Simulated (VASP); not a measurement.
HfN, 2 atoms in the cell. Symmetry: I-4m2, No. 119, tetragonal system. The conventional cell has a = 3.459 Å, b = 3.459 Å, c = 4.158 Å, α = 90.00°, β = 90.00°, γ = 90.00°. Hf (site symmetry -4m2) has 4 N at 2.02 Å within 2.7 Å. N (site symmetry -4m2) has 4 Hf at 2.02 Å within 2.7 Å.  This cell differs from its parent crystal: strain -0.1500 x Voigt [1, 0, 0, 0, 0, 0].

```yaml
Program: VASP 6.6.1
Task: single point
Functional: r2SCAN
Potentials_or_basis: VASP PAW PBE potentials, release 64 (Hf_pv, N)
Cutoff: 520 eV
k_mesh: 22 × 22 × 22
Occupations: gaussian, width 0.15 eV
Spin: no spin polarisation
Dipole_correction: no
Further_INCAR_settings: ALGO = Normal; EDIFF = 1e-07; NBANDS = 14
```

Potentials or basis: VASP PAW PBE potentials, release 64 (Hf_pv, N).

Command:

```sh
$ cat potpaw_PBE.64/Hf_pv/POTCAR potpaw_PBE.64/N/POTCAR > POTCAR
$ cp INCAR.step1 INCAR
$ mpirun -np 1 vasp_std > vasp.out
$ cp INCAR.step2 INCAR
$ mpirun -np 1 vasp_std > vasp.out
```

Hardware: 1 thread of Intel(R) Xeon(R) 6975P-C (Granite Rapids), on a shared host.

Problem. Estimate the wall time of this run.

Solution. Wall time 6.8 min on 1 thread of Intel(R) Xeon(R) 6975P-C (Granite Rapids) (shared host), peak memory 0.41 GiB. Counts: k points 834.
